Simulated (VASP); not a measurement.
Zr, 1 atom in the cell. Symmetry: Pm-3m, No. 221, cubic system. Conventional cell: a = 2.979 Å, b = 2.979 Å, c = 2.979 Å, α = 90.00°, β = 90.00°, γ = 90.00°. Zr (site symmetry m-3m) has 6 Zr at 2.98 Å within 3.9 Å. This isn't the form of Zr at room conditions, which is hcp.

- Program: VASP 6.6.1
- Task: single point
- Functional: r2SCAN
- Potentials or basis: VASP PAW PBE potentials, release 64 (Zr_sv)
- Cutoff: 550 eV
- k mesh: 18 × 18 × 18
- Occupations: fermi-dirac, width 0.05 eV
- Spin: collinear spin
- Starting moments: [-0.057] μB
- Dipole correction: no
- Further INCAR settings: ALGO = Normal; EDIFF = 1e-06; NBANDS = 16

Potentials or basis: VASP PAW PBE potentials, release 64 (Zr_sv).

The run is started by

```bash
$ cat potpaw_PBE.64/Zr_sv/POTCAR > POTCAR
$ cp INCAR.step1 INCAR
$ mpirun -np 1 vasp_std > vasp.out
$ cp INCAR.step2 INCAR
$ mpirun -np 1 vasp_std > vasp.out
```

Hardware: 1 thread of Oxide Virtual Turin-like Processor, on a shared host.

Q: How long does it take, and how much memory?

A: It took 6.8 min on 1 thread of Oxide Virtual Turin-like Processor (shared host), peak memory 0.23 GiB. Counts: k points 220.
